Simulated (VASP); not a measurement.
A run of VASP 6.6.1 is set up as follows.

The input INCAR:

```
PREC = Accurate ; ENCUT = 500
EDIFF = 1E-6 ; ISMEAR = 0
SIGMA = 0.2 ; LREAL = F
LASPH = T ; NELM = 200
ALGO = Normal ; ISIF = 2
LWAVE = F ; LCHARG = F
GGA = PE ; NBANDS = 34
GGA_COMPAT = F ; LMAXMIX = 6
```

Contents of KPOINTS:

```
regular mesh
0
Gamma
  4 4 2
```

The input POSCAR:

```
Nd2Y2Cl
1.0
    5.5863859389     -0.0000000033      0.0000000000
   -2.7931929666      4.8379521401      0.0000000000
    0.0000000000      0.0000000000      8.9485985584
Nd Y Cl
2 2 1
Direct
    0.0000000000      0.0000000000      0.8038709476
    0.0000000000      0.0000000000      0.1961290524
    0.3333333333      0.6666666667      0.0000000000
    0.6666666667      0.3333333333      0.0000000000
    0.0000000000      0.0000000000      0.5000000000
```

Potentials or basis: VASP PAW PBE potentials, release 64 (Nd_3, Y_sv, Cl), 4f in core.

Run with:

```bash
$ cat potpaw_PBE.64/Nd_3/POTCAR potpaw_PBE.64/Y_sv/POTCAR potpaw_PBE.64/Cl/POTCAR > POTCAR
$ mpirun -np 1 vasp_std > vasp.out
```

(1) What does it give for the pressure?

(2) Predict the band gap on the k mesh.

(3) Predict the largest force.

Results:

(1) 0.4 GPa.

(2) zero (an odd number of electrons rules out a gap without spin polarisation).

(3) 0.036 eV/Å.

Caveat: spin-orbit coupling is left out, which moves the levels of the heavy elements; the 4f electrons are frozen in the core, so they carry no moment and show no levels; an odd number of electrons without spin polarisation forces a metal; a magnetic or distorted state may lie lower; the run has no spin polarisation.

Timing: the PBE single point behind this (5 atoms in its input) took 54 s on one MPI rank of Intel Xeon 6975P-C (Granite Rapids). The host was shared with other jobs, which can slow a run.
